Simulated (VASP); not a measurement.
Write the native input for VASP 6.6.1 that does the following.

| Property | Result |
| --- | --- |
| Task | single point |
| Functional | PBE |
| Potentials or basis | VASP PAW PBE potentials, release 64 (C, Mg) |
| Cutoff | 600 eV |
| k mesh | 8 × 8 × 8 |
| Occupations | gaussian, width 0.01 eV |
| Spin | no spin polarisation |
| Dipole correction | no |
| Further INCAR settings | ALGO = Normal; EDIFF = 1e-06; NBANDS = 11 |

The structure of Mg2C lies in POSCAR:

```
Mg2C
1.0
    0.0000000000      2.7109426181      2.7109426181
    2.7109426181      0.0000000000      2.7109426181
    2.7109426181      2.7109426181      0.0000000000
C Mg
1 2
Direct
    0.0000000000      0.0000000000      0.0000000000
    0.2500000000      0.2500000000      0.2500000000
    0.7500000000      0.7500000000      0.7500000000
```

These files were run (other wordings do the same):

INCAR

```
PREC = Accurate ; ENCUT = 600
EDIFF = 1E-6 ; ISMEAR = 0
SIGMA = 0.01 ; LREAL = False
LASPH = True ; NELM = 120
ALGO = Normal ; ISIF = 2
LWAVE = False ; LCHARG = True
GGA = PE ; LELF = True
LVHAR = True ; NBANDS = 11
GGA_COMPAT = False
```

KPOINTS

```
Automatic mesh
0
Gamma
  8 8 8
```

Potentials or basis: VASP PAW PBE potentials, release 64 (C, Mg).

The run is started by

```sh
$ cat potpaw_PBE.64/C/POTCAR potpaw_PBE.64/Mg/POTCAR > POTCAR
$ mpirun -np 1 vasp_std > vasp.out
```

It gave:

The pressure is 1.8 GPa. The band gap on the k mesh is 0.74 eV, indirect (least direct gap 1.50 eV).

Run time: 9.1 s on 1 thread of Intel(R) Xeon(R) Platinum 8375C CPU @ 2.90GHz (Ice Lake) (shared host), peak memory 0.18 GiB.
